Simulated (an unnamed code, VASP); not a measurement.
## One calculation of Co12Si22As, two programs

```
Co Si As
1.0
     0.00000    5.36029    5.36029
     5.36029    0.00000    5.36029
     8.04043    8.04043    0.00000
Co Si As
12 22 1
Direct
  0.00224 0.00154 0.99910
  0.00222 0.00159 0.33142
  0.00385 0.00305 0.66411
  0.99395 0.50053 0.00569
  0.00154 0.50163 0.32937
  0.00014 0.50594 0.66341
  0.50126 0.99321 0.00571
  0.50229 0.00089 0.32937
  0.50670 0.99934 0.66346
  0.50322 0.50252 0.99546
  0.49016 0.48950 0.34871
  0.49654 0.49579 0.66633
  0.37531 0.37463 0.24938
  0.12656 0.12581 0.08351
  0.12729 0.12663 0.41357
  0.37334 0.37259 0.91729
  0.37461 0.86860 0.25439
  0.12859 0.62536 0.08136
  0.38282 0.86939 0.57725
  0.11911 0.62939 0.41480
  0.38170 0.87211 0.91867
  0.12143 0.62546 0.75415
  0.86929 0.37393 0.25436
  0.62607 0.12790 0.08136
  0.87015 0.38207 0.57725
  0.63003 0.11844 0.41481
  0.87281 0.38101 0.91864
  0.62623 0.12069 0.75420
  0.87651 0.87584 0.24867
  0.61890 0.61817 0.09405
  0.87797 0.87724 0.58205
  0.62592 0.62525 0.41571
  0.87322 0.87247 0.91742
  0.62641 0.62563 0.74526
  0.13131 0.13058 0.74674
```

Alike in both runs: functional PBE; k mesh 3 × 3 × 2; occupations methfessel-paxton of order 1, width 0.1 eV; no spin polarisation.

The unnamed code relaxed the structure, and its values are those at the end. VASP's run is a single point on that final structure, the one shown.

|  | VASP | unnamed code |
| --- | --- | --- |
| version | VASP 6.6.1 | unnamed code |
| potentials or method | VASP PAW PBE potentials, release 64 (Co, Si, As), cutoff 520 eV | plane-wave PAW DFT |
| valence electrons in the cell | 201 | 307 |

VASP gave:

| Property | Result |
| --- | --- |
| rms of the force components (eV/Å) | 0.004 |

Q: Estimate the unnamed code's values.

A: rms of the force components (eV/Å): 0.002.

The functional is the same, so the differences come from potentials, cutoffs and numerics. VASP's potentials hold 201 valence electrons a cell and the unnamed code's 307, so a difference there can come from the potentials and not from the codes.

Cost of the runs:

- unnamed code: 51 s of wall time on 8 threads of an Intel Xeon Platinum 8375C (Ice Lake), started by `dft run input.yaml --threads 8 --pin off --max-ram 19783MiB --backend cpu --events-out ev --progress --plain --runs-dir out`.

Each time is that of a single run on a host shared with other jobs, which can slow it. The unnamed code's time covers its whole relaxation, of 5 steps. The unnamed code was a development build.
